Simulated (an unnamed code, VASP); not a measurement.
## One calculation of NbTe8Mo3, two programs

```
CELL_PARAMETERS angstrom
3.59004 0.00000 0.00000
-1.79502 3.10907 0.00000
0.00000 0.00000 29.99142
ATOMIC_POSITIONS crystal
Nb 0.66667 0.33333 0.00000
Te 0.33333 0.66667 0.93728
Te 0.33333 0.66667 0.44011
Te 0.66667 0.33333 0.69121
Te 0.66667 0.33333 0.18902
Te 0.33333 0.66667 0.06272
Te 0.33333 0.66667 0.55989
Te 0.66667 0.33333 0.81098
Te 0.66667 0.33333 0.30879
Mo 0.33333 0.66667 0.75111
Mo 0.33333 0.66667 0.24889
Mo 0.66667 0.33333 0.50000
```

Alike in both runs: task single point; functional PBE; k mesh 6 × 6 × 1; occupations gaussian, width 0.1 eV; collinear spin.

|  | VASP | unnamed code |
| --- | --- | --- |
| version | VASP 6.6.1 | unnamed code |
| potentials or method | VASP PAW PBE potentials, release 64 (Nb_sv, Te, Mo_sv) | scalar-relativistic, plane waves, PAW |
| plane-wave cutoff (eV) | 520 | 420 |
| valence electrons in the cell | 103 | 183 |

|  | VASP | unnamed code | unnamed code less VASP |
| --- | --- | --- | --- |
| gap on the k mesh at the Fermi level (eV) | none | none | - |
| pressure (GPa) | 0.0 | 0.0 | +0.02 |
| traceless stress, the component that is largest in VASP (GPa) | 0.09 | 0.04 | -0.048 |
| rms of the force components (eV/Å) | 0.006 | 0.003 | -0.0026 |
| net moment per atom (μB) | 0.04 | 0.04 | 0.000 |
| size of the moment on the site where the two differ most (μB) | 0.28 | 0.27 | -0.008 |

Site moments also hang on the region over which each program counts them. Atom by atom the forces differ by 0.005 eV/Å (rms over components). A gap of «none» marks a metal or a gap that the smearing closes. VASP's potentials hold 103 valence electrons a cell and the unnamed code's 183, so a difference there can come from the potentials and not from the codes.

Neither program's run includes spin-orbit coupling.

Time and hardware:

|  | VASP | unnamed code |
| --- | --- | --- |
| wall time | not given | 43 s |
| run on | 1 core | 4 threads |
| processor | Intel Xeon 6975P-C (Granite Rapids) | Intel Xeon at 2.7 GHz |
| launch command | `mpirun -np 1 vasp_std > vasp.out` | `dft run input.yaml --threads 4 --pin off --max-ram 8192MiB --backend cpu --events-out ev --progress --plain --runs-dir out` |

Each run was timed once on a shared host, so it is rough. A run may also have computed things that aren't shown. The unnamed code was a development build.
